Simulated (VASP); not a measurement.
# NbH2 (Fm-3m) in VASP: further runs, part 2 of 2

VASP 6.6.1. Earlier steps stand in the parts before.

### Step 5. Single point, r2SCAN

This run uses another cell than the first one, of 8.00 Å³/atom.

The input, POSCAR:

```
NbH2
1.0
    0.0000000000      2.2894038600      2.2894038600
    2.2894038600      0.0000000000      2.2894038600
    2.2894038600      2.2894038600      0.0000000000
Nb H
1 2
Direct
    0.0000000000      0.0000000000      0.0000000000
    0.2500000000      0.2500000000      0.2500000000
    0.7500000000      0.7500000000      0.7500000000
```

The input, INCAR.step1:

```
SYSTEM = NbH2
PREC = Accurate
ENCUT = 520
ISMEAR = -1
SIGMA = 0.1
LREAL = .False.
LASPH = .True.
NELM = 60
NBANDS = 14
GGA = PE
ALGO = Normal
EDIFF = 1E-4
LWAVE = .True.
LCHARG = .False.
```

The input, INCAR.step2:

```
SYSTEM = NbH2
PREC = Accurate
ENCUT = 520
EDIFF = 1E-6
ISMEAR = -1
SIGMA = 0.1
LREAL = .False.
LASPH = .True.
NELM = 60
ALGO = Normal
ISIF = 2
LWAVE = .False.
LCHARG = .False.
METAGGA = R2SCAN
LMIXTAU = .True.
NBANDS = 14
ISTART = 1
```

The input, KPOINTS:

```
regular mesh
0
Gamma
  13 13 13
  0 0 0
```

Potentials or basis: VASP PAW PBE potentials, release 64 (Nb_sv, H).

Command:

```console
cat potpaw_PBE.64/Nb_sv/POTCAR potpaw_PBE.64/H/POTCAR > POTCAR
cp INCAR.step1 INCAR
mpirun -np 1 vasp_std > vasp.out
cp INCAR.step2 INCAR
mpirun -np 1 vasp_std > vasp.out
```

OUTCAR:

```text
SYSTEM = NbH2
   PREC = Accurate
   ENCUT = 520
   EDIFF = 1E-6
   ISMEAR = -1
   LREAL = .False.
   LASPH = .True.
   NELM = 60
   ISIF = 2
   METAGGA = R2SCAN
   ISTART = 1

 ion  position               nearest neighbor table
   1  0.000  0.000  0.000-
   2  0.250  0.250  0.250-
   3  0.750  0.750  0.750-

  LATTYP: Found a face centered cubic cell.
 ALAT       =     4.5788077200

  Lattice vectors:

 A1 = (   0.0000000000,   2.2894038600,   2.2894038600)
 A2 = (   2.2894038600,   0.0000000000,   2.2894038600)
 A3 = (   2.2894038600,   2.2894038600,   0.0000000000)

Analysis of symmetry for initial positions (statically):
=====================================================================
 Subroutine PRICEL returns:
 Original cell was already a primitive cell.

 Routine SETGRP: Setting up the symmetry group for a
 face centered cubic supercell.

 Subroutine GETGRP returns: Found 48 space group operations
 (whereof 48 operations were pure point group operations)
 out of a pool of 48 trial point group operations.

The static configuration has the point symmetry O_h .

Analysis of symmetry for dynamics (positions and initial velocities):
=====================================================================
 Subroutine PRICEL returns:
 Original cell was already a primitive cell.

 Routine SETGRP: Setting up the symmetry group for a
 face centered cubic supercell.

 Subroutine GETGRP returns: Found 48 space group operations
 (whereof 48 operations were pure point group operations)
 out of a pool of 48 trial point group operations.

The dynamic configuration has the point symmetry O_h .

 Subroutine INISYM returns: Found 48 space group operations
 (whereof 48 operations are pure point group operations),
 and found     1 'primitive' translations

----------------------------------------------------------------------------------------

                                     Primitive cell

  volume of cell :      23.9992

[... 120 lines left out ...]
   LRPA    =     F    only Hartree local field effects (RPA)
 non-spin polarized calculation
  energy-cutoff  :      520.00
  volume of cell :       24.00
 maximum number of plane-waves:       657
   NGX = 13   NGY = 13   NGZ = 13

 number of electron      15.0000001 magnetization

 Free energy of the ion-electron system (eV)
  ---------------------------------------------------
  ext. energy  EPLUGINS =         0.00000000
  ---------------------------------------------------
  free energy    TOTEN  =       -32.57678643 eV

  energy without entropy =      -32.54232086  energy(sigma->0) =      -32.55955365

 E-fermi :   9.9425     XC(G=0): -12.8809

 val. band max:        9.9337585447   @ k =   0.2308   0.1538   0.0000
 cond. band min:       9.9450475557   @ k =  -0.4615   0.2308   0.0000
 fundamental gap:      0.0112890110
 Fermi energy:         9.9424661639

 k-point     1 :       0.0000    0.0000    0.0000
  band No.  band energies     occupation
      1     -47.4173      2.00000
      2     -22.4704      2.00000
      3     -22.4704      2.00000
      4     -22.4704      2.00000
      5      -1.3488      2.00000
      6       8.4217      2.00000
      7       8.5595      2.00000
      8       8.5595      2.00000
      9       8.5595      2.00000
     10      11.2423      0.00000
     11      11.2423      0.00000
     12      22.7052      0.00000
     13      23.9732      0.00000
     14      23.9732      0.00000
[... 377 lines left out ...]
      1     -47.3268      2.00000
      2     -23.0810      2.00000
      3     -22.6380      2.00000
      4     -22.5903      2.00000
      5       1.5337      2.00000
      6       3.8110      2.00000
      7       8.0207      2.00000
      8       9.3572      1.99427
      9      12.2694      0.00000
     10      12.6896      0.00000
     11      16.2735      0.00000
     12      17.3330      0.00000
     13      20.1671      0.00000
     14      22.1361      0.00000

 [... further k-points ...]

------------------------ aborting loop because EDIFF is reached ----------------------------------------

  FORCE on cell =-STRESS in cart. coord.  units (eV):
  Direction    XX          YY          ZZ          XY          YZ          ZX
  --------------------------------------------------------------------------------------
  -------------------------------------------------------------------------------------
  Total       -0.5820053     -0.5820053     -0.5820053      0.0000000      0.0000000      0.0000000
  in kB      -38.8544080    -38.8544080    -38.8544080      0.0000000      0.0000000      0.0000000
  external PRESSURE =     -38.8544080 kB  Pullay stress =       0.0000000 kB

 VOLUME and BASIS-vectors are now :
 -----------------------------------------------------------------------------
  energy-cutoff  :      520.00
  volume of cell :       24.00
      direct lattice vectors                 reciprocal lattice vectors
     0.000000000  2.289403860  2.289403860    -0.218397465  0.218397465  0.218397465
     2.289403860  0.000000000  2.289403860     0.218397465 -0.218397465  0.218397465
     2.289403860  2.289403860  0.000000000     0.218397465  0.218397465 -0.218397465

 POSITION                                       TOTAL-FORCE (eV/Angst)
 -----------------------------------------------------------------------------------
      0.00000      0.00000      0.00000        -0.000000     -0.000000     -0.000000
      1.14470      1.14470      1.14470         0.000000      0.000000      0.000000
      3.43411      3.43411      3.43411        -0.000000     -0.000000     -0.000000
 -----------------------------------------------------------------------------------
    total drift:                               -0.000000      0.000000      0.000000

  FREE ENERGIE OF THE ION-ELECTRON SYSTEM (eV)
  ---------------------------------------------------
  free  energy   TOTEN  =       -32.5767864331 eV

  energy  without entropy=      -32.5423208600  energy(sigma->0) =      -32.55955365
```

It took 32 s on 1 thread of Intel Xeon 6975P-C (Granite Rapids), shared host; peak memory 0.16 GiB.

Results:

* Free energy: -32.5768 eV
* Pressure: -3.9 GPa
* Band gap on the k mesh: zero (an odd number of electrons rules out a gap without spin polarisation)

Caveat: the cell stands under tension; the PAW data sets were made with another functional, which shifts forces and pressure a little; an odd number of electrons without spin polarisation forces a metal; a magnetic or distorted state may lie lower.

### Step 6. The runs side by side

| cell | gap on the mesh (eV) | pressure (GPa) |
| --- | --- | --- |
| a = 3.173 Å, angles 60.0°, 3 atoms | none | 7.8 |
| a = 3.195 Å, angles 60.0°, 3 atoms | none | 3.5 |
| a = 3.216 Å, angles 60.0°, 3 atoms | none | -0.4 |
| a = 3.238 Å, angles 60.0°, 3 atoms | none | -3.9 |

Alike in all rows: task single point; level r2SCAN; potentials or basis VASP PAW PBE potentials, release 64 (Nb_sv, H); no spin polarisation; k mesh 13 × 13 × 13; cutoff (eV) 520; smearing fermi-dirac 0.1 eV.

Caveats: the PAW data sets were made with another functional, which shifts forces and pressure a little; an odd number of electrons without spin polarisation forces a metal; a magnetic or distorted state may lie lower; the cell stands under pressure (at least some runs); the cell stands under tension (at least some runs).

Total energies depend on the potentials used, so only differences within one code and one set of settings carry meaning.
